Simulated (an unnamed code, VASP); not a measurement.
Two plane-wave programs on Rh

File INCAR:

```
  PREC = Accurate
  ENCUT = 520
  EDIFF = 1E-6
  ISMEAR = -1
  SIGMA = 0.1
  LREAL = F
  LASPH = T
  NELM = 150
  ALGO = Normal
  ISIF = 2
  LWAVE = F
  LCHARG = F
  MAGMOM = 0 0 0 0 0 0
  LORBIT = 11
  LSORBIT = T
  GGA_COMPAT = F
  LORBMOM = T
  LMAXMIX = 4
  NBANDS = 42
```

The input KPOINTS:

```
regular mesh
0
Gamma
  13 13 7
```

File POSCAR:

```
Rh
1.0
    2.6696811773      0.0000000000      0.0000000000
   -1.3348405886      2.3120117196      0.0000000000
    0.0000000000      0.0000000000      4.3071561064
Rh
2
Direct
    0.3333333333      0.6666666667      0.2500000000
    0.6666666667      0.3333333333      0.7500000000
```

Input for the unnamed code:

```yaml
crystal:
  lattice:
    - [2.6696811773, 0.0, 0.0]
    - [-1.3348405886, 2.3120117196, 0.0]
    - [0.0, 0.0, 4.3071561064]
  atoms:
    - { symbol: Rh, position: [0.3333333333, 0.6666666667, 0.25] }
    - { symbol: Rh, position: [0.6666666667, 0.3333333333, 0.75] }
hamiltonian:
  xc: lda
  pseudopotentials:
    kind: paw_fr
    paw:
      Rh: "pseudopotentials/Rh.paw"
basis:
  ecutwfc: 420
  fft_grid_basis: typed
kpoints:
  mp_grid: { grid: [13, 13, 7], shift: [0, 0, 0] }
magnetization:
  noncollinear: true
  spin_orbit: true
scf:
  occupations: { method: fermi_dirac, width: 0.1 }
```

Alike in both runs: task single point; functional LDA; k mesh 13 × 13 × 7; occupations fermi-dirac, width 0.1 eV; non-collinear spin, spin-orbit coupling.

|  | VASP | unnamed code |
| --- | --- | --- |
| version | VASP 6.6.1 | unnamed code |
| potentials or method | VASP PAW LDA potentials, release 64 (Rh_pv), cutoff 520 eV | plane waves (420 eV) with PAW, fully relativistic with spin-orbit coupling |
| valence electrons in the cell | 30 | 34 |

```tsv
	VASP	unnamed code	unnamed code less VASP
net moment per atom (μB)	0.00	0.00	0.000
```

LDA's correlation is that of Perdew and Zunger in VASP and of Perdew and Wang (1992) in the unnamed code. VASP's potentials hold 30 valence electrons a cell and the unnamed code's 34, so a difference there can come from the potentials and not from the codes.
